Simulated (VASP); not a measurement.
TiO2 (rutile type): single point with PBE

The system is TiO2 (rutile type).

```
Ti O
1.0
     4.24327    0.00000    0.00000
     0.00000    4.24327    0.00000
     0.00000    0.00000    2.81812
Ti O
2 4
Direct
  0.00000 0.00000 0.00000
  0.50000 0.50000 0.50000
  0.30103 0.30103 0.00000
  0.69897 0.69897 0.00000
  0.80103 0.19897 0.50000
  0.19897 0.80103 0.50000
```

* Program: VASP 6.6.1
* Task: single point
* Functional: PBE
* Potentials or basis: VASP PAW PBE potentials, release 64 (Ti_sv, O)
* Cutoff: 520 eV
* k mesh: 8 × 8 × 11
* Occupations: fermi-dirac, width 0.1 eV
* Spin: no spin polarisation
* Dipole correction: no
* Further INCAR settings: ALGO = Normal; EDIFF = 1e-06; NBANDS = 33

```yaml
Pressure: 81.8 GPa
Largest_force: 0.018 eV/Å
Band_gap_on_the_k_mesh: 2.21 eV
```

Forces in eV/Å, atoms in the order of the input:
```
Ti   0.000  0.000  0.000
Ti   0.000  0.000  0.000
O   -0.013 -0.013  0.000
O    0.013  0.013  0.000
O   -0.013  0.013  0.000
O    0.013 -0.013  0.000
```

Stress tensor (GPa, compression positive):
```
81.78  0.00  0.00
 0.00 81.78  0.00
 0.00  0.00 81.95
```

Levels at points of the mesh, in eV from the valence-band top:
```tsv
k point	band 21	band 22	band 23	band 24	band 25	band 26	band 27	band 28
(0.00, 0.00, 0.00)	-0.82	-0.47	-0.47	0.00	2.21	2.65	2.82	3.00
(0.50, 0.00, 0.00)	-2.16	-2.16	-0.98	-0.98	3.20	3.20	3.93	3.93
(0.50, 0.50, 0.00)	-1.56	-1.56	-1.06	-1.06	2.32	2.32	3.05	3.05
```

It took 52 s on 1 thread of Intel(R) Xeon(R) 6975P-C (Granite Rapids), on a shared host, peak memory 0.24 GiB.

Caveat: the cell stands under pressure. A k mesh can miss the band edges.
